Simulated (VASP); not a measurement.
# C in VASP: notebook

Runs on C. Level: PBEsol. Tasks: single point.

Everything below comes from runs of VASP 6.6.1. Logs are shortened: lines on timing, memory, paths and dates and some standing lists are left out, and cuts for length are marked.

### Step 1. The cell of the first run

The cell holds a wire or tube with vacuum around it, 9 atoms: a = 2.459 Å, b = 8.870 Å, c = 25.886 Å, α = 90.00°, β = 90.00°, γ = 97.97°.

### Step 2. Single point, PBEsol

The input, INCAR:

```
  PREC = Accurate
  ENCUT = 520
  EDIFF = 1E-6
  ISMEAR = 0
  SIGMA = 0.1
  LREAL = False
  LASPH = True
  NELM = 60
  ALGO = Normal
  ISIF = 2
  LWAVE = False
  LCHARG = False
  LDIPOL = True
  IDIPOL = 3
  DIPOL = 0.5 0.5 0.482
  GGA = PS
  NBANDS = 28
  ISYM = 0
```

The input, KPOINTS:

```
regular mesh
0
Gamma
  12 4 1
```

The input, POSCAR:

```
C
1.0
    2.4588140219      0.0000000000      0.0000000000
   -1.2294070110      8.7848638262      0.0000000000
    0.0000000000      0.0000000000     25.8863084262
C
9
Direct
    0.0391697950      0.0783395900      0.3283589092
    0.5489622438      0.0979244875      0.3549610355
    0.5685471413      0.1370942825      0.4081652878
    0.0783395901      0.1566791801      0.4347674139
    0.0985134735      0.1970272314      0.4878299219
    0.6088556202      0.2177113484      0.5144217499
    0.6299472610      0.2598951136      0.5670105360
    0.1411132037      0.2822279458      0.5940404049
    0.1632258490      0.3264528713      0.6453543569
```

Potentials or basis: VASP PAW PBE potentials, release 64 (C).

The run is started by

```console
$ cat potpaw_PBE.64/C/POTCAR > POTCAR
$ mpirun -np 1 vasp_std > vasp.out
```

OUTCAR:

```text
PREC = Accurate
   ENCUT = 520
   EDIFF = 1E-6
   ISMEAR = 0
   LREAL = False
   LASPH = True
   NELM = 60
   ISIF = 2
   GGA = PS
   ISYM = 0

 ion  position               nearest neighbor table
   1  0.039  0.078  0.328-   2 1.42   2 1.42
   2  0.549  0.098  0.355-   3 1.42   1 1.42   1 1.42
   3  0.569  0.137  0.408-   4 1.42   4 1.42   2 1.42
   4  0.078  0.157  0.435-   5 1.42   3 1.42   3 1.42
   5  0.099  0.197  0.488-   4 1.42   6 1.42   6 1.42
   6  0.609  0.218  0.514-   7 1.41   5 1.42   5 1.42
   7  0.630  0.260  0.567-   6 1.41   8 1.43   8 1.43
   8  0.141  0.282  0.594-   9 1.38   7 1.43   7 1.43
   9  0.163  0.326  0.645-   8 1.38

IMPORTANT INFORMATION: All symmetrisations will be switched off!
NOSYMM: (Re-)initialisation of all symmetry stuff for point group C_1.

----------------------------------------------------------------------------------------

                                     Primitive cell

  volume of cell :     559.1532

  direct lattice vectors                    reciprocal lattice vectors
     2.458814022  0.000000000  0.000000000     0.406700137  0.056916079  0.000000000
    -1.229407011  8.784863826  0.000000000     0.000000000  0.113832157  0.000000000
     0.000000000  0.000000000 25.886308426     0.000000000  0.000000000  0.038630460

  length of vectors
     2.458814022  8.870472030 25.886308426     0.410663416  0.113832157  0.038630460

  position of ions in fractional coordinates (direct lattice)
     0.039169795  0.078339590  0.328358909
     0.548962244  0.097924488  0.354961035
     0.568547141  0.137094283  0.408165288
     0.078339590  0.156679180  0.434767414
     0.098513473  0.197027231  0.487829922
     0.608855620  0.217711348  0.514421750
     0.629947261  0.259895114  0.567010536
     0.141113204  0.282227946  0.594040405
     0.163225849  0.326452871  0.645354357

  ion indices of the primitive-cell ions
   primitive index   ion index
                 1           1
                 2           2
                 3           3
                 4           4
                 5           5
                 6           6
                 7           7
                 8           8
                 9           9

----------------------------------------------------------------------------------------

 KPOINTS: regular mesh

Automatic generation of k-mesh.
 Grid dimensions read from file:
 generate k-points for:   12    4    1

 Generating k-lattice:

  Cartesian coordinates                     Fractional coordinates (reciprocal lattice)
     0.033891678  0.004743007  0.000000000     0.083333333  0.000000000  0.000000000
     0.000000000  0.028458039  0.000000000     0.000000000  0.250000000  0.000000000
     0.000000000  0.000000000  0.038630460     0.000000000  0.000000000  1.000000000

  Length of vectors
     0.034221951  0.028458039  0.038630460

  Shift w.r.t. Gamma in fractional coordinates (k-lattice)
     0.000000000  0.000000000  0.000000000

 -----------------------------------------------------------------------------
|                                                                             |
|           W    W    AA    RRRRR   N    N  II  N    N   GGGG   !!!           |
|           W    W   A  A   R    R  NN   N  II  NN   N  G    G  !!!           |
|           W    W  A    A  R    R  N N  N  II  N N  N  G       !!!           |
|           W WW W  AAAAAA  RRRRR   N  N N  II  N  N N  G  GGG   !            |
|           WW  WW  A    A  R   R   N   NN  II  N   NN  G    G                |
|           W    W  A    A  R    R  N    N  II  N    N   GGGG   !!!           |
|                                                                             |
|     Your reciprocal lattice and k-lattice belong to different lattice       |
|     classes:                                                                |
|                                                                             |
|        The reciprocal lattice is base centered orthorhombic,                |
|        whereas your k-lattice is simple monoclinic.                         |
|                                                                             |
|     Results are often still useful ...                                      |
|                                                                             |
 -----------------------------------------------------------------------------

 WARNING: IBZKPT: internal override: KBLOWUP is changed to .FALSE.
      ... skipping the blow-up phase ...

 Subroutine IBZKPT returns following result:
 ===========================================

 Found     26 irreducible k-points:

 Following reciprocal coordinates:
            Coordinates               Weight
  0.000000  0.000000  0.000000      1.000000
  0.083333  0.000000  0.000000      2.000000
  0.166667  0.000000  0.000000      2.000000
  0.250000  0.000000  0.000000      2.000000
  0.333333  0.000000  0.000000      2.000000
  0.416667  0.000000  0.000000      2.000000
[... 16 lines left out ...]
  0.250000  0.500000  0.000000      2.000000
  0.333333  0.500000  0.000000      2.000000
 [... further k-points ...]
   k-points           NKPTS =     26   k-points in BZ     NKDIM =     26   number of bands    NBANDS=     28
   number of dos      NEDOS =    301   number of ions     NIONS =      9
   total plane-waves  NPLWV = 246960
   dimension x,y,z NGX =    18 NGY =   70 NGZ =  196
   dimension x,y,z NGXF=    36 NGYF=  140 NGZF=  392
   ions per type =               9
   NGX,Y,Z   is equivalent  to a cutoff of  12.17, 13.12, 12.59 a.u.
   NGXF,Y,Z  is equivalent  to a cutoff of  24.34, 26.24, 25.17 a.u.
 SYSTEM =  unknown system
   PREC   = accura    normal or accurate (medium, high low for compatibility)
   ISTART =      0    job   : 0-new  1-cont  2-samecut
   ICHARG =      2    charge: 1-file 2-atom 10-const
   ISPIN  =      1    spin polarized calculation?
   LNONCOLLINEAR =      F non collinear calculations
   LSORBIT =      F    spin-orbit coupling
   LASPH  =      T    aspherical Exc in radial PAW
   ENCUT  =  520.0 eV  38.22 Ry    6.18 a.u.   4.57 16.49 48.13*2*pi/ulx,y,z
   NELM   =     60;   NELMIN=  2; NELMDL= -5     # of ELM steps
   EDIFF  = 0.1E-05   stopping-criterion for ELM
   LREAL  =      F    real-space projection
   EDIFFG = 0.1E-04   stopping-criterion for IOM
   NSW    =      0    number of steps for IOM
   IBRION =     -1    ionic relax: 0-MD 1-quasi-New 2-CG
   NFREE  =      0    steps in history (QN), initial steepest desc. (CG)
   ISIF   =      2    stress and relaxation
   ISYM   =      0    0-nonsym 1-usesym 2-fastsym
   POTIM  = 0.5000    time-step for ionic-motion
   TEBEG  =    0.0;   TEEND  =   0.0 temperature during run
   PSTRESS=    0.0 pullay stress
   NELECT =      36.0000    total number of electrons
   NUPDOWN=      -1.0000    fix difference up-down
   EMIN   =  10.00;   EMAX   =-10.00  energy-range for DOS
   EFERMI =   0.00;   METHOD = LEGACY
   ISMEAR =     0;   SIGMA  =   0.10  broadening in eV -4-tet -1-fermi 0-gaus
   EFERMI_NEDOS =   21; number of points for ismear=-14 and -15
   IALGO  =     38    algorithm
   IMIX   =      4    mixing-type and parameters
     AMIX     =   0.40;   BMIX     =  1.00
     AMIX_MAG =   1.60;   BMIX_MAG =  1.00
  volume/ion in A,a.u.               =      62.13       419.26
  Fermi-wavevector in a.u.,A,eV,Ry     =   0.656143  1.239931  5.857636  0.430524
  Thomas-Fermi vector in A             =   1.727242
   LORBIT       =      0    0 simple, 1 ext, 2 COOP (PROOUT), +10 PAW based schemes
   GGA     = PS    functional components
   LHFCALC =     F    Hartree Fock is set to
   AEXX    =    0.0000 exact exchange contribution
   IVDW    =     0    specifies the selected vdW correction
   LEPSILON=     F    determine dielectric tensor
   LRPA    =     F    only Hartree local field effects (RPA)
 non-spin polarized calculation
 Gauss-broadening in eV      SIGMA  =   0.10
  energy-cutoff  :      520.00
  volume of cell :      559.15
 maximum number of plane-waves:     15156
   NGX =  9   NGY = 33   NGZ = 97

 dipolmoment           0.000000      0.000000     -0.004902 electrons x Angstroem

 number of electron      35.9999998 magnetization

 dipolmoment           0.000000      0.000000      0.080554 electrons x Angstroem

 Free energy of the ion-electron system (eV)
  ---------------------------------------------------
  ext. energy  EPLUGINS =         0.00000000
  ---------------------------------------------------
  free energy    TOTEN  =       -78.41606552 eV

  energy without entropy =      -78.37498290  energy(sigma->0) =      -78.39552421

 E-fermi :  -4.5333     XC(G=0):  -2.1781

 val. band max:       -4.5442138317   @ k =   0.0000   0.0000   0.0000
 cond. band min:      -4.5111445419   @ k =   0.0000   0.0000   0.0000
 fundamental gap:      0.0330692897
 Fermi energy:        -4.5332863087

 k-point     1 :       0.0000    0.0000    0.0000
  band No.  band energies     occupation
      1     -23.8369      2.00000
      2     -22.8713      2.00000
      3     -21.4734      2.00000
      4     -19.7250      2.00000
      5     -17.2897      2.00000
      6     -14.7376      2.00000
[... 20 lines left out ...]
     27       1.7358      0.00000
     28       2.0149      0.00000

 k-point     2 :       0.0833    0.0000    0.0000
  band No.  band energies     occupation
      1     -23.7136      2.00000
      2     -22.7494      2.00000
      3     -21.3546      2.00000
      4     -19.6130      2.00000
      5     -17.1917      2.00000
      6     -14.6662      2.00000
[... 20 lines left out ...]
     27       1.9040      0.00000
     28       2.1873      0.00000

 k-point     3 :       0.1667    0.0000    0.0000
  band No.  band energies     occupation
      1     -23.3446      2.00000
      2     -22.3847      2.00000
      3     -20.9997      2.00000
      4     -19.2789      2.00000
      5     -16.9111      2.00000
      6     -14.4915      2.00000
[... 20 lines left out ...]
     27       2.4144      0.00000
     28       2.6770      0.00000

 k-point     4 :       0.2500    0.0000    0.0000
  band No.  band energies     occupation
      1     -22.7333      2.00000
      2     -21.7810      2.00000
      3     -20.4141      2.00000
      4     -18.7317      2.00000
      5     -16.5258      2.00000
      6     -14.6233      2.00000
[... 20 lines left out ...]
     27       2.7515      0.00000
     28       3.1803      0.00000

 k-point     5 :       0.3333    0.0000    0.0000
  band No.  band energies     occupation
      1     -21.8864      2.00000
      2     -20.9467      2.00000
      3     -19.6129      2.00000
      4     -18.0160      2.00000
      5     -16.6139      2.00000
      6     -15.6595      2.00000
[... 20 lines left out ...]
     27       3.6993      0.00000
     28       3.7999      0.00000

 k-point     6 :       0.4167    0.0000    0.0000
  band No.  band energies     occupation
      1     -20.8167      2.00000
      2     -19.9039      2.00000
      3     -18.6976      2.00000
      4     -18.1027      2.00000
      5     -17.1034      2.00000
      6     -16.7179      2.00000
[... 463 lines left out ...]
      5     -17.1917      2.00000
      6     -14.6662      2.00000
[... 20 lines left out ...]
     27       1.8726      0.00000
     28       2.1044      0.00000

 k-point    22 :       0.1667    0.5000    0.0000
  band No.  band energies     occupation
      1     -23.3446      2.00000
      2     -22.3847      2.00000
      3     -20.9997      2.00000
      4     -19.2789      2.00000
      5     -16.9111      2.00000
      6     -14.4914      2.00000
[... 20 lines left out ...]
     27       2.2903      0.00000
     28       2.6156      0.00000

 k-point    23 :       0.2500    0.5000    0.0000
  band No.  band energies     occupation
      1     -22.7333      2.00000
      2     -21.7810      2.00000
      3     -20.4141      2.00000
      4     -18.7317      2.00000
      5     -16.5258      2.00000
      6     -14.6233      2.00000
[... 20 lines left out ...]
     27       2.7805      0.00000
     28       3.0149      0.00000

 k-point    24 :       0.3333    0.5000    0.0000
  band No.  band energies     occupation
      1     -21.8863      2.00000
      2     -20.9467      2.00000
      3     -19.6129      2.00000
      4     -18.0160      2.00000
      5     -16.6139      2.00000
      6     -15.6595      2.00000
[... 20 lines left out ...]
     27       3.2398      0.00000
     28       3.9007      0.00000

 [... further k-points ...]

------------------------ aborting loop because EDIFF is reached ----------------------------------------

 vacuum level on the upper side and lower side of the slab       (xc-potential included)         0.296        -0.416

  FORCE on cell =-STRESS in cart. coord.  units (eV):
  Direction    XX          YY          ZZ          XY          YZ          ZX
  --------------------------------------------------------------------------------------
  -------------------------------------------------------------------------------------
  Total       -1.1221217      0.0318447      0.3646092      0.0000263      0.1417460      0.0000031
  in kB       -3.2152869      0.0912466      1.0447378      0.0000754      0.4061539      0.0000089
  external PRESSURE =      -0.6931008 kB  Pullay stress =       0.0000000 kB

 VOLUME and BASIS-vectors are now :
 -----------------------------------------------------------------------------
  energy-cutoff  :      520.00
  volume of cell :      559.15
      direct lattice vectors                 reciprocal lattice vectors
     2.458814022  0.000000000  0.000000000     0.406700137  0.056916079  0.000000000
    -1.229407011  8.784863826  0.000000000     0.000000000  0.113832157  0.000000000
     0.000000000  0.000000000 25.886308426     0.000000000  0.000000000  0.038630460

 POSITION                                       TOTAL-FORCE (eV/Angst)
 -----------------------------------------------------------------------------------
     -0.00000      0.68820      8.50000        -0.000207      0.362929      1.493674
      1.22941      0.86025      9.18863         0.000151     -0.578963     -2.335247
      1.22941      1.20435     10.56589        -0.000071      0.185220      0.793143
      0.00000      1.37641     11.25452         0.000202      0.016283      0.000119
     -0.00000      1.73086     12.62812        -0.000010     -0.000858      0.005030
      1.22941      1.91256     13.31648         0.000019      0.009670      0.016149
      1.22941      2.28314     14.67781         0.000096     -0.008323     -0.013140
     -0.00000      2.47933     15.37751        -0.000064     -0.006890     -0.030990
     -0.00000      2.86784     16.70584        -0.000117      0.020931      0.071262
 -----------------------------------------------------------------------------------
    total drift:                                0.000605      0.000028     -0.000122

  FREE ENERGIE OF THE ION-ELECTRON SYSTEM (eV)
  ---------------------------------------------------
  free  energy   TOTEN  =       -78.4160655200 eV

  energy  without entropy=      -78.3749828950  energy(sigma->0) =      -78.39552421

 vacuum level on the upper side and lower side of the slab         2.178         1.498
```

Wall time 6.9 min (1 thread of AMD EPYC 9R45 (Zen 5), shared host); peak memory 0.67 GiB.

Results:

- Free energy: -78.4161 eV
- Largest force: 2.406 eV/Å
- Band gap on the k mesh: zero (bands 18 and 19 overlap by 0.34 eV)

Forces in eV/Å, atoms in the order of the input:
```
C    0.000  0.363  1.494
C    0.000 -0.579 -2.335
C    0.000  0.185  0.793
C    0.000  0.016  0.000
C    0.000 -0.001  0.005
C    0.000  0.010  0.016
C    0.000 -0.008 -0.013
C    0.000 -0.007 -0.031
C    0.000  0.021  0.071
```

Caveat: the PAW data sets were made with another functional, which shifts forces and pressure a little.

[end of part 1 of 2]

The gap in the log of VASP goes by the Fermi energy; the results here count the filled bands.